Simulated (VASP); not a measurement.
Here is a VASP 6.6.1 calculation.

Contents of INCAR:

```
PREC = Accurate ; ENCUT = 400
EDIFF = 1E-6 ; ISMEAR = 0
SIGMA = 0.05 ; LREAL = F
LASPH = T ; NELM = 120
ALGO = Normal ; ISIF = 2
LWAVE = F ; LCHARG = F
GGA = PS ; NBANDS = 38
GGA_COMPAT = F
```

The input KPOINTS:

```
regular mesh
0
Gamma
  1 1 14
```

Contents of POSCAR:

```
Zn3H2S3
1.0
   19.6000000000      0.0000000000      0.0000000000
    0.0000000000      9.3000000000      0.0000000000
    0.0000000000      0.0000000000      3.8342060355
Zn S H
3 3 2
Direct
    0.3537193975      0.4998827678      0.0000000000
    0.5231336745      0.4998827678      0.5000000000
    0.6925479515      0.4998827678      1.0000000000
    0.2972479718      0.5001172322      0.5000000000
    0.4666622488      0.5001172322      0.0000000000
    0.6360765259      0.5001172322      0.5000000000
    0.7716295458      0.5000469377      1.0000000000
    0.2283704542      0.4999742455      0.5000000000
```

Potentials or basis: VASP PAW PBE potentials, release 64 (Zn, S, H).

The run is started by

```console
$ cat potpaw_PBE.64/Zn/POTCAR potpaw_PBE.64/S/POTCAR potpaw_PBE.64/H/POTCAR > POTCAR
$ mpirun -np 1 vasp_std > vasp.out
```

What does it give for the largest force?

1.112 eV/Å.

Predict the band gap on the k mesh.

1.50 eV (least direct gap 1.60 eV).

Forces on the atoms (eV/Å):
```
Zn   0.644  0.000  0.000
Zn   0.907  0.001  0.000
Zn   0.781  0.002  0.000
S   -0.022  0.002  0.000
S   -1.030 -0.001  0.000
S   -1.112 -0.001  0.000
H   -0.092 -0.002  0.000
H   -0.077 -0.002  0.000
```

Caveat: the PAW data sets were made with another functional, which shifts forces and pressure a little.

Time and hardware: the PBEsol single point behind this (8 atoms in its input) took 5.2 min of wall time on one MPI rank of Intel Xeon 8481C. The host was shared, so the time is rough.
